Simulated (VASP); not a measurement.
A run of VASP 6.6.1 is set up as follows.

The input INCAR:

```
SYSTEM = TbSbO4
  PREC = Accurate
  ENCUT = 600
  EDIFF = 1E-7
  ISMEAR = 0
  SIGMA = 0.1
  LREAL = .FALSE.
  LASPH = .TRUE.
  NELM = 200
  ALGO = Normal
  ISIF = 3
  LWAVE = .FALSE.
  LCHARG = .FALSE.
  GGA = PE
  IBRION = 2
  NSW = 100
  EDIFFG = -0.01
  GGA_COMPAT = .FALSE.
  NELMIN = 4
  LMAXMIX = 6
```

KPOINTS

```
regular mesh
0
G
  10 10 10
  0 0 0
```

The input POSCAR:

```
TbSbO4
1.0
    2.9448963413     -3.0752333118      0.0000000000
    2.9448963413      3.0752333118      0.0000000000
    0.0000000000      0.0000000000      4.3082240520
Tb Sb O
1 1 4
Direct
    0.0000000000      0.0000000000      0.0000000000
    0.5000000000      0.5000000000      0.5000000000
    0.3358583207      0.6641416793      0.0000000000
    0.6641416793      0.3358583207      0.0000000000
    0.5000000000      0.0000000000      0.5000000000
    0.0000000000      0.5000000000      0.5000000000
```

Potentials or basis: VASP PAW PBE potentials, release 64 (Tb_3, Sb, O), 4f in core.

Run with:

```sh
$ cat potpaw_PBE.64/Tb_3/POTCAR potpaw_PBE.64/Sb/POTCAR potpaw_PBE.64/O/POTCAR > POTCAR
$ mpirun -np 1 vasp_std > vasp.out
```

(1) Estimate the relaxed volume.

(2) Predict the relaxed cell.

(3) Estimate the space group after relaxing (to 0.1 Å).

Results:

(1) 12.95 Å³/atom.

(2) a = 4.232 Å, b = 4.232 Å, c = 4.345 Å, α = 90.00°, β = 90.00°, γ = 93.02°.

(3) Cmmm (No. 65).

Caveat: the run has no spin polarisation.

Time and hardware: the PBE cell relaxation behind this (6 atoms in its input) took 34 min of wall time on one MPI rank of Intel Xeon Platinum 8488C (Sapphire Rapids). The host was shared with other jobs, which can slow a run.
